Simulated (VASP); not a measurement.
A run of VASP 6.6.1 is set up as follows.

File INCAR:

```
ALGO = Normal
EDIFF = 1E-6
ENCUT = 520
ISIF = 2
ISMEAR = -1
LASPH = True
LCHARG = True
LELF = True
LREAL = Auto
LUSENCCL = False
LVHAR = True
LWAVE = False
NBANDS = 148
NELM = 100
PREC = Accurate
SIGMA = 0.05
```

The input KPOINTS:

```
k-points
0
Gamma
  3 2 2
```

POSCAR

```
Sr7Zn16
1.0
   -2.4178663900      3.9437682600      3.9564166500
    4.8357327800     -7.8875365200      7.9128333000
    4.8357327800      7.8875365200     -7.9128333000
Sr Zn
7 16
Direct
    0.2369279885     -0.0424283993      0.0767535425
    0.3110704626      0.0311318433      0.6348914799
    0.7407512407      0.4798619444      0.8577271703
    0.2705610043      0.5348316713      0.1564026278
    0.6703367431      1.0018976193      0.3988257021
    0.5675284868      0.4780321012      0.4519413399
    0.6774037345      0.9925891920      0.8923298341
    0.2227015467      0.1589190595      0.4551780629
    0.8650711200      0.1347851880      0.2577576741
    0.6959618423      0.3699188489      0.1005661532
   -0.0257701793      0.3480197060      0.2645631815
    0.2512664601      0.1763212187      0.9785773216
    0.9193039887      0.1720787384      0.7905170931
    1.0259851108      0.3678287549      0.5529942348
    0.1449093390      0.3241082182      0.7318507548
    0.1070285646      0.6552771185      0.4644406194
    0.8698298539      0.6860661470      0.2977434607
    0.7011386894      0.8337252107      0.0586974826
    0.0522645458      0.8430346988      0.2381583544
    0.3156911153      0.6061698866      0.8454171338
    1.1634671346      0.6411593379      0.6673879637
    0.7516592455      0.8433954860      0.5456512070
    0.0722874113      0.8691837687      0.7368711263
```

Potentials or basis: VASP PAW LDA potentials, release 64 (Sr_sv, Zn).

Run with:

```bash
$ cat potpaw_LDA.64/Sr_sv/POTCAR potpaw_LDA.64/Zn/POTCAR > POTCAR
$ mpirun -np 1 vasp_std > vasp.out
```

**Question.** Predict the largest force.

**Answer.** 0.024 eV/Å.

**Question.** Predict the pressure.

**Answer.** -4.4 GPa.

**Question.** What does it give for the band gap on the k mesh?

**Answer.** Zero (bands 131 and 132 overlap by 0.13 eV).

Forces in eV/Å, atoms in the order of the input:
```
Sr   0.003 -0.001  0.007
Sr  -0.011  0.014  0.006
Sr   0.004 -0.001  0.002
Sr   0.007  0.000  0.017
Sr  -0.007 -0.007 -0.015
Sr  -0.001 -0.002 -0.008
Sr  -0.009 -0.009 -0.008
Zn  -0.011  0.016  0.014
Zn  -0.008 -0.008  0.005
Zn  -0.003 -0.006  0.005
Zn   0.004  0.016  0.013
Zn   0.005  0.007  0.000
Zn   0.006 -0.010 -0.014
Zn   0.005 -0.017 -0.013
Zn   0.008  0.014 -0.010
Zn   0.002 -0.012  0.016
Zn  -0.006 -0.016 -0.005
Zn  -0.003 -0.001 -0.008
Zn  -0.014  0.010  0.009
Zn   0.009  0.010 -0.003
Zn  -0.004  0.015  0.001
Zn   0.005 -0.010 -0.010
Zn   0.018 -0.002 -0.003
```

Caveat: the k points lie up to 0.38 Å⁻¹ apart.

Time and hardware: a run of the LDA single point behind this (23 atoms in its input) took 3.5 min of wall time on one NVIDIA H100 GPU, with one MPI rank of Intel Xeon Platinum 8481C (Sapphire Rapids). The host and GPU were shared with other jobs.
